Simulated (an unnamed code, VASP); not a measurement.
Two plane-wave programs on B

INCAR

```
PREC = Accurate ; ENCUT = 520
EDIFF = 1E-6 ; ISMEAR = -1
SIGMA = 0.01 ; LREAL = F
LASPH = T ; NELM = 150
ALGO = Normal ; ISIF = 2
LWAVE = F ; LCHARG = F
ISPIN = 2 ; MAGMOM = 1
LORBIT = 11 ; ISYM = 0
NBANDS = 12
```

KPOINTS

```
Automatic mesh
0
Gamma
  1 1 1
```

Contents of POSCAR:

```
B
1.0
   14.0000000000      0.0000000000      0.0000000000
    0.0000000000     14.4000000000      0.0000000000
    0.0000000000      0.0000000000     14.8000000000
B
1
Direct
    0.5000000000      0.5000000000      0.5000000000
```

Input for the unnamed code:

```yaml
crystal:
  lattice:
    - [14.0, 0.0, 0.0]
    - [0.0, 14.4, 0.0]
    - [0.0, 0.0, 14.8]
  atoms:
    - { symbol: B, position: [0.5, 0.5, 0.5], spin: 1.0 }
  symmetry: { detect: false, time_reversal: true }
hamiltonian:
  xc: lda
  pseudopotentials:
    kind: paw
    paw:
      B: "pseudopotentials/B.paw"
basis:
  ecutwfc: 420
  fft_grid_basis: typed
kpoints:
  mp_grid: { grid: [1, 1, 1], shift: [0, 0, 0] }
magnetization:
  spin_polarized: true
scf:
  occupations: { method: fermi_dirac, width: 0.01 }
```

Alike in both runs: task single point; functional LDA; k mesh 1 × 1 × 1; occupations fermi-dirac, width 0.01 eV; collinear spin.

```csv
,VASP,unnamed code
version,VASP 6.6.1,unnamed code
potentials or method,"VASP PAW LDA potentials, release 64 (B), cutoff 520 eV","plane waves (420 eV) with PAW, scalar-relativistic"
valence electrons in the cell,3,3
```

The unnamed code gave:

```
net moment per atom (μB)                                      : 1.00
size of the moment on the site where the two differ most (μB) : 1.00
```

**Question.** What did VASP give for the same quantities?

**Answer.** net moment per atom (μB): 1.00; size of the moment on the site where the two differ most (μB): 0.42.

LDA's correlation is that of Perdew and Zunger in VASP and of Perdew and Wang (1992) in the unnamed code. Site moments also hang on the region over which each program counts them.

How long it took:

|  | unnamed code | VASP |
| --- | --- | --- |
| wall time | 46 s | not given |
| run on | 4 threads | 1 core |
| processor | Arm Neoverse V1 | Intel Xeon 6975P-C (Granite Rapids) |
| launch command | `dft run input.yaml --threads 4 --pin off --max-ram 8192MiB --backend cpu --events-out ev --progress --plain --runs-dir out` | `mpirun -np 1 vasp_gam > vasp.out` |

Each time is that of a single run on a host shared with other jobs, which can slow it. A run may also have computed things that aren't shown. The unnamed code was a development build.
